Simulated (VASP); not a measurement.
# Se (P3_121) in VASP: further runs, part 2 of 2

VASP 6.6.1. The steps go on from the part before.

### Step 3. Single point, LDA

This run uses another cell than the first one, of 27.81 Å³/atom.

INCAR

```
SYSTEM = Se
  PREC = Accurate
  ENCUT = 520
  EDIFF = 1E-7
  ISMEAR = -1
  SIGMA = 0.05
  LREAL = .False.
  LASPH = .True.
  NELM = 60
  ALGO = Normal
  ISIF = 2
  LWAVE = .False.
  LCHARG = .True.
  LELF = .True.
  LVHAR = .True.
  NBANDS = 16
```

KPOINTS

```
regular mesh
0
Gamma
  7 7 6
  0 0 0
```

POSCAR

```
Se
1.0
    4.3951160745      0.0000000000      0.0000000000
   -2.1975580372      3.8062821731      0.0000000000
    0.0000000000      0.0000000000      4.9864062541
Se
3
Direct
    0.7746000000      0.7746000000      0.0000000000
    0.0000000000      0.2254000000      0.6666666667
    0.2254000000      0.0000000000      0.3333333333
```

Potentials or basis: VASP PAW LDA potentials, release 64 (Se).

The run is started by

```bash
$ cat potpaw_LDA.64/Se/POTCAR > POTCAR
$ mpirun -np 1 vasp_std > vasp.out
```

Run time: 18 s. Hardware: 1 thread of Intel Xeon 6975P-C (Granite Rapids), shared host; peak memory 0.19 GiB.

The run converged. Its results:

- Free energy: -12.3079 eV
- Pressure: -2.1 GPa
- Largest force: 0.064 eV/Å
- Band gap on the k mesh: 1.11 eV (least direct gap 1.37 eV)

Forces on the atoms (eV/Å):
```
Se  -0.032 -0.055  0.000
Se  -0.032  0.055  0.000
Se   0.064  0.000  0.000
```

Stress tensor (GPa, compression positive):
```
-2.39  0.00  0.00
 0.00 -2.39  0.00
 0.00  0.00 -1.58
```

Levels at points of the mesh, in eV from the valence-band top:
| k point | band 5 | band 6 | band 7 | band 8 | band 9 | band 10 | band 11 | band 12 | band 13 | band 14 |
| --- | --- | --- | --- | --- | --- | --- | --- | --- | --- | --- |
| (0.00, 0.00, 0.00) | -3.79 | -3.69 | -1.97 | -1.97 | -0.37 | 1.78 | 1.78 | 2.09 | 5.85 | 6.36 |
| (0.00, 0.00, 0.50) | -3.32 | -3.32 | -1.50 | -1.50 | -1.06 | 1.11 | 1.11 | 1.22 | 6.22 | 7.15 |

A k mesh can miss the band edges.

### Step 4. Single point, LDA

This run uses another cell than the first one, of 28.35 Å³/atom.

INCAR

```
  PREC = Accurate
  ENCUT = 520
  EDIFF = 1E-7
  ISMEAR = -1
  SIGMA = 0.05
  LREAL = False
  LASPH = True
  NELM = 80
  ALGO = Normal
  ISIF = 2
  LWAVE = False
  LCHARG = True
  LELF = True
  LVHAR = True
  NBANDS = 16
```

KPOINTS

```
regular mesh
0
Gamma
  7 7 6
```

POSCAR

```
Se
1.0
    4.4236565890      0.0000000000      0.0000000000
   -2.2118282945      3.8309989837      0.0000000000
    0.0000000000      0.0000000000      5.0187864228
Se
3
Direct
    0.7746000000      0.7746000000      0.0000000000
    0.0000000000      0.2254000000      0.6666666667
    0.2254000000      0.0000000000      0.3333333333
```

Potentials or basis: VASP PAW LDA potentials, release 64 (Se).

The run is started by

```bash
$ cat potpaw_LDA.64/Se/POTCAR > POTCAR
$ mpirun -np 1 vasp_std > vasp.out
```

OUTCAR:

```text
PREC = Accurate
   ENCUT = 520
   EDIFF = 1E-7
   ISMEAR = -1
   LREAL = False
   LASPH = True
   NELM = 80
   ISIF = 2

 ion  position               nearest neighbor table
   1  0.775  0.775  0.000-   3 2.40   2 2.40
   2  0.000  0.225  0.667-   1 2.40   3 2.40
   3  0.225  0.000  0.333-   1 2.40   2 2.40

  LATTYP: Found a hexagonal cell.
 ALAT       =     4.4236565890
 C/A-ratio  =     1.1345334616

  Lattice vectors:

[... 648 lines left out ...]

  FORCE on cell =-STRESS in cart. coord.  units (eV):
  Direction    XX          YY          ZZ          XY          YZ          ZX
  --------------------------------------------------------------------------------------
  -------------------------------------------------------------------------------------
  Total       -1.6681999     -1.6681999     -1.5473456      0.0000000      0.0000000      0.0000000
  in kB      -31.4243660    -31.4243660    -29.1477977      0.0000000      0.0000000      0.0000000
  external PRESSURE =     -30.6655099 kB  Pullay stress =       0.0000000 kB

 VOLUME and BASIS-vectors are now :
 -----------------------------------------------------------------------------
  energy-cutoff  :      520.00
  volume of cell :       85.05
      direct lattice vectors                 reciprocal lattice vectors
     4.423656589  0.000000000  0.000000000     0.226057331  0.130514261  0.000000000
    -2.211828295  3.830998984  0.000000000     0.000000000  0.261028521  0.000000000
     0.000000000  0.000000000  5.018786423     0.000000000  0.000000000  0.199251356

 POSITION                                       TOTAL-FORCE (eV/Angst)
 -----------------------------------------------------------------------------------
      1.71328      2.96749      0.00000         0.061168      0.105945      0.000000
     -0.49855      0.86351      3.34586         0.061168     -0.105945      0.000000
      0.99709      0.00000      1.67293        -0.122335     -0.000000     -0.000000
 -----------------------------------------------------------------------------------
    total drift:                                0.000002      0.000003     -0.000000

  FREE ENERGIE OF THE ION-ELECTRON SYSTEM (eV)
  ---------------------------------------------------
  free  energy   TOTEN  =       -12.2813863375 eV

  energy  without entropy=      -12.2813852024  energy(sigma->0) =      -12.28138577
```

OSZICAR:

```text
N       E                     dE             d eps       ncg     rms          rms(c)
DAV:   1     0.798977955348E+02    0.79898E+02   -0.71327E+03  1280   0.926E+02
DAV:   2    -0.692644828560E+01   -0.86824E+02   -0.82346E+02  1704   0.155E+02
DAV:   3    -0.123696398650E+02   -0.54432E+01   -0.54265E+01  1608   0.438E+01
DAV:   4    -0.124097942888E+02   -0.40154E-01   -0.40150E-01  1696   0.444E+00
DAV:   5    -0.124100852498E+02   -0.29096E-03   -0.29096E-03  1616   0.367E-01    0.682E+00
DAV:   6    -0.123179125239E+02    0.92173E-01   -0.41199E-02  1584   0.119E+00    0.416E+00
DAV:   7    -0.122822146015E+02    0.35698E-01   -0.79383E-02  1552   0.160E+00    0.197E-01
DAV:   8    -0.122813580045E+02    0.85660E-03   -0.84851E-03  1480   0.554E-01    0.916E-02
DAV:   9    -0.122813873781E+02   -0.29374E-04   -0.26520E-04  1776   0.101E-01    0.256E-02
DAV:  10    -0.122813860464E+02    0.13317E-05   -0.20310E-05  1552   0.278E-02    0.602E-03
DAV:  11    -0.122813864573E+02   -0.41091E-06   -0.28218E-06  1744   0.930E-03    0.400E-03
DAV:  12    -0.122813863362E+02    0.12109E-06   -0.35781E-07  1504   0.359E-03    0.518E-04
DAV:  13    -0.122813863375E+02   -0.13453E-08   -0.60769E-08   984   0.136E-03
   1 F= -.12281386E+02 E0= -.12281386E+02  d E =-.113518E-05
```

stdout:

```text
POSCAR found type information on POSCAR Se
 POSCAR found :  1 types and       3 ions
 scaLAPACK will be used
 LDA part: xc-table for (Slater(with rela. corr.)+CA(PZ))
 , standard interpolation
 POSCAR, INCAR and KPOINTS ok, starting setup
 FFT: planning ... GRIDC
 FFT: planning ... GRID_SOFT
 FFT: planning ... GRID
 WAVECAR not read
 entering main loop
```

Wall time 18 s (1 thread of Intel Xeon 6975P-C (Granite Rapids), shared host); peak memory 0.19 GiB.

Results:

```yaml
Free_energy: -12.2814 eV
Pressure: -3.1 GPa
Largest_force: 0.122 eV/Å
Band_gap_on_the_k_mesh: 1.09 eV (least direct gap 1.34 eV)
```

Forces in eV/Å, atoms in the order of the input:
```
Se   0.061  0.106  0.000
Se   0.061 -0.106  0.000
Se  -0.122  0.000  0.000
```

Caveat: the cell stands under tension. A k mesh can miss the band edges.

### Step 5. Overview

| level | potentials or basis | cell | smearing | gap on the mesh (eV) | pressure (GPa) | largest force (eV/Å) |
| --- | --- | --- | --- | --- | --- | --- |
| PBE | VASP PAW PBE potentials, release 64 (Se) | a = 4.366, b = 4.366, c = 4.954 Å, angles 90.0, 90.0, 120.0°, 3 atoms | gaussian 0.015 eV | 1.21 | 2.9 | 0.43 |
| LDA | VASP PAW LDA potentials, release 64 (Se) | a = 4.395, b = 4.395, c = 4.986 Å, angles 90.0, 90.0, 120.0°, 3 atoms | fermi-dirac 0.05 eV | 1.11 | -2.1 | 0.06 |
| LDA | VASP PAW LDA potentials, release 64 (Se) | a = 4.424, b = 4.424, c = 5.019 Å, angles 90.0, 90.0, 120.0°, 3 atoms | fermi-dirac 0.05 eV | 1.09 | -3.1 | 0.12 |

Alike in all rows: task single point; no spin polarisation; k mesh 7 × 7 × 6; cutoff (eV) 520.

Caveats: the cell stands under tension (at least some runs).

Absolute energies hang on the potentials; compare differences alone.
